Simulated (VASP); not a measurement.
# As (R-3m) in VASP: notebook, part 2 of 2

VASP 6.6.1. The steps go on from the part before.

## (3) Single point, PBEsol (strain -0.015 along x and y, +0.030 along z)

Input file INCAR:

```
SYSTEM = As
ALGO = Normal
EDIFF = 1E-6
ENCUT = 510
GGA = PS
GGA_COMPAT = .FALSE.
ISIF = 2
ISMEAR = 0
LASPH = .TRUE.
LCHARG = .TRUE.
LELF = .TRUE.
LREAL = .FALSE.
LVHAR = .TRUE.
LWAVE = .FALSE.
NBANDS = 22
NELM = 120
PREC = Accurate
SIGMA = 0.15
```

Input file KPOINTS:

```
k-points
0
G
  18 18 18
  0 0 0
```

Input file POSCAR:

```
As
1.0
    1.8515532156      1.0689947475      3.5903431000
   -1.8515532156      1.0689947475      3.5903431000
    0.0000000000     -2.1379894949      3.5903431000
As
2
Direct
    0.2275400000      0.2275400000      0.2275400000
    0.7724600000      0.7724600000      0.7724600000
```

Potentials or basis: VASP PAW PBE potentials, release 64 (As_d).

Launch:

```
$ cat potpaw_PBE.64/As_d/POTCAR > POTCAR
$ mpirun -np 1 vasp_std > vasp.out
```

Wall time 4.8 min (1 thread of Intel Xeon Platinum 8259CL at 2.50GHz (Skylake/Cascade Lake), shared host); peak memory 0.49 GiB.

Results (log left out):

| Item | Value |
| --- | --- |
| Free energy | -10.2239 eV |
| Pressure | 1.0 GPa |
| Largest force | 0.085 eV/Å |
| Band gap on the k mesh | zero (bands 15 and 16 overlap by 0.70 eV) |

Forces on the atoms (eV/Å):
```
As   0.000  0.000  0.085
As   0.000  0.000 -0.085
```

Stress tensor (GPa, compression positive):
```
 1.77  0.00  0.00
 0.00  1.77  0.00
 0.00  0.00 -0.62
```

Levels at points of the mesh, in eV from the Fermi level:
| k point | band 11 | band 12 | band 13 | band 14 | band 15 | band 16 | band 17 | band 18 | band 19 | band 20 |
| --- | --- | --- | --- | --- | --- | --- | --- | --- | --- | --- |
| (0.00, 0.00, 0.00) | -15.26 | -6.04 | -3.01 | -1.91 | -1.91 | 1.68 | 2.85 | 2.85 | 6.91 | 6.91 |
| (0.50, 0.00, 0.00) | -12.44 | -11.22 | -3.14 | -2.86 | -0.58 | -0.40 | -0.10 | 1.25 | 8.45 | 8.47 |
| (0.50, 0.50, 0.00) | -12.42 | -9.84 | -6.20 | -4.52 | -4.09 | 1.37 | 5.23 | 6.65 | 6.93 | 10.55 |
| (0.50, 0.50, 0.50) | -14.03 | -10.31 | -1.64 | -1.64 | -0.35 | 0.82 | 0.82 | 1.83 | 7.74 | 10.36 |

Caveat: the cell differs from its parent crystal (strain -0.015 along x and y, +0.030 along z); the PAW data sets were made with another functional, which shifts forces and pressure a little.

## (4) Single point, PBEsol (strain +0.015 along x and y, +0.000 along z)

Input file INCAR:

```
SYSTEM = As
PREC = Accurate
ENCUT = 510
EDIFF = 1E-6
ISMEAR = 0
SIGMA = 0.15
LREAL = .FALSE.
LASPH = .TRUE.
NELM = 120
ALGO = Normal
ISIF = 2
LWAVE = .FALSE.
LCHARG = .FALSE.
GGA = PS
NBANDS = 22
GGA_COMPAT = .FALSE.
```

Input file KPOINTS:

```
regular mesh
0
G
  18 18 18
  0 0 0
```

Input file POSCAR:

```
As
1.0
    1.9079456994      1.1015529631      3.4857700000
   -1.9079456994      1.1015529631      3.4857700000
    0.0000000000     -2.2031059263      3.4857700000
As
2
Direct
    0.2275400000      0.2275400000      0.2275400000
    0.7724600000      0.7724600000      0.7724600000
```

Potentials or basis: VASP PAW PBE potentials, release 64 (As_d).

Launch:

```
$ cat potpaw_PBE.64/As_d/POTCAR > POTCAR
$ mpirun -np 1 vasp_std > vasp.out
```

OUTCAR:

```text
SYSTEM = As
   PREC = Accurate
   ENCUT = 510
   EDIFF = 1E-6
   ISMEAR = 0
   LREAL = .FALSE.
   LASPH = .TRUE.
   NELM = 120
   ISIF = 2
   GGA = PS

 ion  position               nearest neighbor table
   1  0.228  0.228  0.228-   2 2.54   2 2.54   2 2.54
   2  0.772  0.772  0.772-   1 2.54   1 2.54   1 2.54

  LATTYP: Found a trigonal (rhomboedric) cell.
 ALAT       =     4.1236231903
 COS(alpha) =     0.5718419934

  Lattice vectors:

 A1 = (   1.9079456994,   1.1015529631,   3.4857700000)
[... 787 lines left out ...]

  FORCE on cell =-STRESS in cart. coord.  units (eV):
  Direction    XX          YY          ZZ          XY          YZ          ZX
  --------------------------------------------------------------------------------------
  -------------------------------------------------------------------------------------
  Total       -0.6033941     -0.6033941     -0.4541351      0.0000000      0.0000000     -0.0000000
  in kB      -21.9932933    -21.9932933    -16.5529075      0.0000000      0.0000000     -0.0000000
  external PRESSURE =     -20.1798314 kB  Pullay stress =       0.0000000 kB

 VOLUME and BASIS-vectors are now :
 -----------------------------------------------------------------------------
  energy-cutoff  :      510.00
  volume of cell :       43.96
      direct lattice vectors                 reciprocal lattice vectors
     1.907945699  1.101552963  3.485770000     0.262061965  0.151301546  0.095626887
    -1.907945699  1.101552963  3.485770000    -0.262061965  0.151301546  0.095626887
     0.000000000 -2.203105926  3.485770000     0.000000000 -0.302603093  0.095626887

 POSITION                                       TOTAL-FORCE (eV/Angst)
 -----------------------------------------------------------------------------------
      0.00000     -0.00000      2.37946         0.000000     -0.000000      0.024404
      0.00000     -0.00000      8.07785         0.000000      0.000000     -0.024404
 -----------------------------------------------------------------------------------
    total drift:                               -0.000000      0.000000     -0.000000

  FREE ENERGIE OF THE ION-ELECTRON SYSTEM (eV)
  ---------------------------------------------------
  free  energy   TOTEN  =       -10.2310589645 eV

  energy  without entropy=      -10.2283496899  energy(sigma->0) =      -10.22970433
```

stdout:

```text
POSCAR found type information on POSCAR As
 POSCAR found :  1 types and       2 ions
 scaLAPACK will be used
 -----------------------------------------------------------------------------
|                                                                             |
|                                                                             |
|     You enforced a specific xc type in the INCAR file but a different       |
|     I HOPE YOU KNOW WHAT YOU ARE DOING!                                     |
|                                                                             |
 -----------------------------------------------------------------------------

 LDA part: xc-table for (Slater+PW92), standard interpolation
 POSCAR, INCAR and KPOINTS ok, starting setup
 FFT: planning ... GRIDC
 FFT: planning ... GRID_SOFT
 FFT: planning ... GRID
 WAVECAR not read
 entering main loop
```

Wall time 6 min (1 thread of Intel Xeon Platinum 8259CL at 2.50GHz (Skylake/Cascade Lake), shared host); peak memory 0.5 GiB.

Results:

* Free energy: -10.2311 eV
* Pressure: -2.0 GPa
* Largest force: 0.024 eV/Å
* Band gap on the k mesh: zero (bands 15 and 16 overlap by 0.43 eV)

Forces on the atoms (eV/Å):
```
As   0.000  0.000  0.024
As   0.000  0.000 -0.024
```

Caveat: the cell differs from its parent crystal (strain +0.015 along x and y, +0.000 along z); the PAW data sets were made with another functional, which shifts forces and pressure a little.

## (5) The runs side by side

```tsv
cell	gap on the mesh (eV)	pressure (GPa)	largest force (eV/Å)
a = 4.212 Å, angles 53.9°, 2 atoms	none	-3.5	0.25
a = 4.179 Å, angles 52.6°, 2 atoms	none	1.0	0.09
a = 4.124 Å, angles 55.1°, 2 atoms	none	-2.0	0.02
```

Alike in all rows: task single point; level PBEsol; potentials or basis VASP PAW PBE potentials, release 64 (As_d); no spin polarisation; k mesh 18 × 18 × 18; cutoff (eV) 510; smearing gaussian 0.15 eV.

Caveats: the PAW data sets were made with another functional, which shifts forces and pressure a little; the cell stands under tension (at least some runs).

Total energies depend on the potentials used, so only differences within one code and one set of settings carry meaning.
